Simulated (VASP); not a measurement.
Input of a VASP 6.6.1 run:

The input INCAR:

```
PREC = Accurate
ENCUT = 520
EDIFF = 1E-6
ISMEAR = 0
SIGMA = 0.02
LREAL = False
LASPH = True
NELM = 120
ALGO = Normal
ISIF = 2
LWAVE = False
LCHARG = False
LDIPOL = True
IDIPOL = 3
DIPOL = 0.5 0.5 0.500
GGA = PE
IVDW = 12
NBANDS = 11
GGA_COMPAT = False
NELMDL = -8
```

File KPOINTS:

```
Automatic mesh
0
Gamma
  9 9 1
```

Contents of POSCAR:

```
MgO
1.0
    3.2570000000      0.0000000000      0.0000000000
   -1.6285000000      2.8206447401      0.0000000000
    0.0000000000      0.0000000000     28.0000000000
Mg O
1 1
Direct
    0.3333333333      0.6666666667      0.5127500000
    0.6666666667      0.3333333333      0.4872500000
```

Potentials or basis: VASP PAW PBE potentials, release 64 (Mg, O).

Launch:

```sh
$ cat potpaw_PBE.64/Mg/POTCAR potpaw_PBE.64/O/POTCAR > POTCAR
$ mpirun -np 1 vasp_std > vasp.out
```

What does it give for the band gap on the k mesh?

1.06 eV.

Predict the dispersion energy per atom.

-0.081 eV.

What does it give for the largest force?

3.348 eV/Å.

Forces in eV/Å, atoms in the order of the input:
```
Mg   0.000  0.000 -3.348
O    0.000  0.000  3.348
```

Timing: the PBE+D3(BJ) single point behind this (2 atoms in its input) took 2 min of wall time on one MPI rank of Intel Xeon 8259CL. The host was shared with other jobs, which can slow a run.
